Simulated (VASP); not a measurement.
# FeS2 (Pnnm) in VASP: relaxation of the atoms with PBEsol

Aim: the relaxation of the atoms of FeS2 with PBEsol.

Everything below comes from runs of VASP 6.6.1. Logs are shortened: lines on timing, memory, paths and dates and some standing lists are left out, and cuts for length are marked.

## Step 1: The cell of the first run

It takes space group Pnnm (No. 58, orthorhombic). Conventional cell: a = 4.367 Å, b = 5.333 Å, c = 3.244 Å, α = 90.00°, β = 90.00°, γ = 90.00°. Within 2.9 Å of Fe (site symmetry 2/m) lie 6 S at 2.18 to 2.19 Å. Within 3.3 Å of S (site symmetry m) lie 3 Fe at 2.18 to 2.19 Å and 12 S at 2.24 to 3.24 Å.

## Step 2: Relaxation of the atoms, PBEsol (strain along c alone, the other axes held: -3.0 %)

Input file INCAR:

```
PREC = Accurate ; ENCUT = 520
EDIFF = 1E-7 ; ISMEAR = 0
SIGMA = 0.02 ; LREAL = False
LASPH = True ; NELM = 120
ALGO = Normal ; ISIF = 2
LWAVE = False ; LCHARG = False
GGA = PS ; IBRION = 2
NSW = 60 ; EDIFFG = -0.008
GGA_COMPAT = False ; NELMIN = 4
KPAR = 4
```

Input file KPOINTS:

```
regular mesh
0
Gamma
  6 6 8
```

Input file POSCAR:

```
FeS2
1.0
    4.3674117449      0.0000000000      0.0000000000
    0.0000000000      5.3331402397      0.0000000000
    0.0000000000      0.0000000000      3.2440876457
Fe S
2 4
Direct
    0.5000000000      0.5000000000      0.5000000000
    0.0000000000      0.0000000000      0.0000000000
    0.2950309132      0.8742100904      0.5000000000
    0.7049690868      0.1257899096      0.5000000000
    0.2049690868      0.3742100904      0.0000000000
    0.7950309132      0.6257899096      0.0000000000
```

Potentials or basis: VASP PAW PBE potentials, release 64 (Fe, S).

On the command line:

```bash
$ cat potpaw_PBE.64/Fe/POTCAR potpaw_PBE.64/S/POTCAR > POTCAR
$ mpirun -np 4 vasp_std > vasp.out
```

OUTCAR:

```text
PREC = Accurate
   ENCUT = 520
   EDIFF = 1E-7
   ISMEAR = 0
   LREAL = False
   LASPH = True
   NELM = 120
   ISIF = 2
   GGA = PS
   IBRION = 2
   NSW = 60
   EDIFFG = -0.008
   NELMIN = 4

 ion  position               nearest neighbor table
   1  0.500  0.500  0.500-   5 2.18   6 2.18   5 2.18   6 2.18   3 2.19   4 2.19
   2  0.000  0.000  0.000-   3 2.18   4 2.18   3 2.18   4 2.18   5 2.19   6 2.19
   3  0.295  0.874  0.500-   2 2.18   2 2.18   1 2.19   4 2.24
   4  0.705  0.126  0.500-   2 2.18   2 2.18   1 2.19   3 2.24
   5  0.205  0.374  0.000-   1 2.18   1 2.18   2 2.19   6 2.24
   6  0.795  0.626  0.000-   1 2.18   1 2.18   2 2.19   5 2.24

  LATTYP: Found a simple orthorhombic cell.
 ALAT       =     3.2440876457
 B/A-ratio  =     1.3462681104
 C/A-ratio  =     1.6439568909

  Lattice vectors:

 A1 = (   0.0000000000,   0.0000000000,   3.2440876457)
 A2 = (   4.3674117449,   0.0000000000,   0.0000000000)
 A3 = (   0.0000000000,   5.3331402397,   0.0000000000)

Analysis of symmetry for initial positions (statically):
=====================================================================
 Subroutine PRICEL returns:
 Original cell was already a primitive cell.

 Routine SETGRP: Setting up the symmetry group for a
 simple orthorhombic supercell.

 Subroutine GETGRP returns: Found  8 space group operations
 (whereof  4 operations were pure point group operations)
 out of a pool of  8 trial point group operations.

The static configuration has the point symmetry C_2h.
 The point group associated with its full space group is D_2h.

Analysis of symmetry for dynamics (positions and initial velocities):
=====================================================================
 Subroutine PRICEL returns:
 Original cell was already a primitive cell.

 Routine SETGRP: Setting up the symmetry group for a
 simple orthorhombic supercell.

 Subroutine GETGRP returns: Found  8 space group operations
 (whereof  4 operations were pure point group operations)
 out of a pool of  8 trial point group operations.

The dynamic configuration has the point symmetry C_2h.
 The point group associated with its full space group is D_2h.

 Subroutine INISYM returns: Found  8 space group operations
 (whereof  4 operations are pure point group operations),
 and found     1 'primitive' translations

----------------------------------------------------------------------------------------

                                     Primitive cell

  volume of cell :      75.5614

[... 106 lines left out ...]
   PSTRESS=    0.0 pullay stress
   NELECT =      40.0000    total number of electrons
   NUPDOWN=      -1.0000    fix difference up-down
   EMIN   =  10.00;   EMAX   =-10.00  energy-range for DOS
   EFERMI =   0.00;   METHOD = LEGACY
   ISMEAR =     0;   SIGMA  =   0.02  broadening in eV -4-tet -1-fermi 0-gaus
   EFERMI_NEDOS =   21; number of points for ismear=-14 and -15
   IALGO  =     38    algorithm
   IMIX   =      4    mixing-type and parameters
     AMIX     =   0.40;   BMIX     =  1.00
     AMIX_MAG =   1.60;   BMIX_MAG =  1.00
  volume/ion in A,a.u.               =      12.59        84.99
  Fermi-wavevector in a.u.,A,eV,Ry     =   1.324326  2.502613 23.862435  1.753839
  Thomas-Fermi vector in A             =   2.453869
   LORBIT       =      0    0 simple, 1 ext, 2 COOP (PROOUT), +10 PAW based schemes
   GGA     = PS    functional components
   LHFCALC =     F    Hartree Fock is set to
   AEXX    =    0.0000 exact exchange contribution
   IVDW    =     0    specifies the selected vdW correction
   LEPSILON=     F    determine dielectric tensor
   LRPA    =     F    only Hartree local field effects (RPA)
 conjugate gradient relaxation of ions
 non-spin polarized calculation
 Gauss-broadening in eV      SIGMA  =   0.02
  energy-cutoff  :      520.00
  volume of cell :       75.56
 maximum number of plane-waves:      2056
   NGX = 17   NGY = 19   NGZ = 13

--------------------------------------- Ionic step        1  -------------------------------------------

 number of electron      39.9999988 magnetization

 Free energy of the ion-electron system (eV)
  ---------------------------------------------------
  ext. energy  EPLUGINS =         0.00000000
  ---------------------------------------------------
  free energy    TOTEN  =       -39.47627825 eV

  energy without entropy =      -39.47627825  energy(sigma->0) =      -39.47627825

------------------------ aborting loop because EDIFF is reached ----------------------------------------

  FORCE on cell =-STRESS in cart. coord.  units (eV):
  Direction    XX          YY          ZZ          XY          YZ          ZX
  --------------------------------------------------------------------------------------
  -------------------------------------------------------------------------------------
  Total        2.3227736      1.0732264      5.6978937      0.0000000      0.0000000      0.0000000
  in kB       49.2513041     22.7563292    120.8162090      0.0000000      0.0000000      0.0000000
  external PRESSURE =      64.2746141 kB  Pullay stress =       0.0000000 kB
[... 107 lines left out ...]
--------------------------------------- Ionic step        4  -------------------------------------------

 number of electron      39.9999987 magnetization

 Free energy of the ion-electron system (eV)
  ---------------------------------------------------
  ext. energy  EPLUGINS =         0.00000000
  ---------------------------------------------------
  free energy    TOTEN  =       -39.47874012 eV

  energy without entropy =      -39.47874012  energy(sigma->0) =      -39.47874012

 E-fermi :   8.8524     XC(G=0): -12.2625

 val. band max:        8.7629168161   @ k =   0.3333   0.0000   0.0000
 cond. band min:       9.6550758969   @ k =   0.0000   0.5000   0.5000
 fundamental gap:      0.8921590808
 Fermi energy:         8.8524001954

 k-point     1 :       0.0000    0.0000    0.0000
  band No.  band energies     occupation
      1      -8.6635      2.00000
      2      -6.0008      2.00000
      3      -4.1912      2.00000
      4      -3.2726      2.00000
      5       0.4957      2.00000
      6       2.1099      2.00000
[... 637 lines left out ...]
     23      11.0214      0.00000
     24      11.0214      0.00000

 [... further k-points ...]

------------------------ aborting loop because EDIFF is reached ----------------------------------------

  FORCE on cell =-STRESS in cart. coord.  units (eV):
  Direction    XX          YY          ZZ          XY          YZ          ZX
  --------------------------------------------------------------------------------------
  -------------------------------------------------------------------------------------
  Total        2.2873206      1.1446114      5.3974284     -0.0000000      0.0000000      0.0000000
  in kB       48.4995707     24.2699518    114.4452448     -0.0000000      0.0000000      0.0000000
  external PRESSURE =      62.4049225 kB  Pullay stress =       0.0000000 kB
[... 21 lines left out ...]
  FREE ENERGIE OF THE ION-ELECTRON SYSTEM (eV)
  ---------------------------------------------------
  free  energy   TOTEN  =       -39.4787401195 eV

  energy  without entropy=      -39.4787401195  energy(sigma->0) =      -39.47874012

 reached required accuracy - stopping structural energy minimisation
```

Run time: 2.3 min. Hardware: 4 MPI ranks of Intel Xeon Platinum 8175M at 2.50GHz (Skylake/Cascade Lake), shared host; peak memory 0.25 GiB.

What came out:

| Quantity | Value |
| --- | --- |
| Free energy | -39.4787 eV |
| Energy gained by relaxing | 0.4 meV/atom |
| Ionic steps | 4 |
| Pressure after relaxing | 6.2 GPa |
| Largest force after relaxing | 0.005 eV/Å |
| Band gap on the k mesh | 0.89 eV (least direct gap 1.24 eV) |

Forces on the atoms (eV/Å):
```
Fe   0.000  0.000  0.000
Fe   0.000  0.000  0.000
S    0.000  0.005  0.000
S    0.000 -0.005  0.000
S    0.000  0.005  0.000
S    0.000 -0.005  0.000
```

Stress tensor (GPa, compression positive):
```
 4.85  0.00  0.00
 0.00  2.43  0.00
 0.00  0.00 11.44
```

Step by step:
| step | energy change (eV) | largest force (eV/Å) | pressure (GPa) |
| --- | --- | --- | --- |
| 1 | 0.0000 | 0.1424 | 6.43 |
| 2 | -0.0023 | 0.0339 | 6.26 |
| 3 | -0.0024 | 0.0273 | 6.23 |
| 4 | -0.0025 | 0.0050 | 6.24 |

Final structure:
```xyz
6
Lattice="4.3674 0.0000 0.0000 0.0000 5.3331 0.0000 0.0000 0.0000 3.2441" Properties=species:S:1:pos:R:3 pbc="T T T"
Fe    2.1837    2.6666    1.6220
Fe    0.0000    5.3331    0.0000
S     1.2972    4.6634    1.6220
S     3.0702    0.6698    1.6220
S     0.8865    1.9968    0.0000
S     3.4809    3.3363    3.2441
```

Caveat: the cell differs from its parent crystal (strain along c alone, the other axes held: -3.0 %); the PAW data sets were made with another functional, which shifts forces and pressure a little. A k mesh can miss the band edges.
